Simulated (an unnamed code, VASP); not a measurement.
ZnCd3O4 in VASP and in the unnamed code

```
CELL_PARAMETERS angstrom
4.98417 -0.00126 0.00126
-0.00102 5.02928 0.00430
0.00127 0.00490 4.98412
ATOMIC_POSITIONS crystal
Zn 0.00005 0.99994 0.00002
Cd 0.00040 0.50007 0.49998
Cd 0.50019 0.00007 0.49990
Cd 0.50021 0.50003 0.99988
O 0.76762 0.76751 0.23231
O 0.76767 0.23238 0.76787
O 0.23196 0.76770 0.76795
O 0.23190 0.23228 0.23209
```

Change from the starting cell: cell x1, atoms moved at random (sigma 0.1 Å) and cell strained at random (1.5 %), then relaxed without symmetry.

Alike in both runs: functional PBE; k mesh 4 × 4 × 4; occupations gaussian, width 0.2 eV; no spin polarisation.

The unnamed code relaxed the structure, and its values are those at the end. VASP's run is a single point on that final structure, the one shown.

|  | VASP | unnamed code |
| --- | --- | --- |
| version | VASP 6.6.1 | unnamed code |
| potentials or method | VASP PAW PBE potentials, release 64 (Zn, Cd, O), cutoff 520 eV | scalar-relativistic, plane waves, PAW |
| valence electrons in the cell | 72 | 96 |

```tsv
	VASP	unnamed code	unnamed code less VASP
gap on the k mesh at the Fermi level (eV)	none	none	-
pressure (GPa)	1.1	0.0	-1.06
rms of the force components (eV/Å)	0.015	0.002	-0.0135
```

A gap of «none» marks a metal or a gap that the smearing closes. VASP's potentials hold 72 valence electrons a cell and the unnamed code's 96, so a difference there can come from the potentials and not from the codes.

Time and hardware:

- unnamed code: 26 s of wall time on 4 threads of an AMD EPYC 7R43 (Zen 3), started by `dft run input.yaml --threads 4 --pin off --max-ram 8192MiB --backend cpu --events-out ev --progress --plain --runs-dir out`.

Each run was timed once on a shared host, so it is rough. The unnamed code's time covers its whole relaxation, of 5 steps. The unnamed code was a development build.
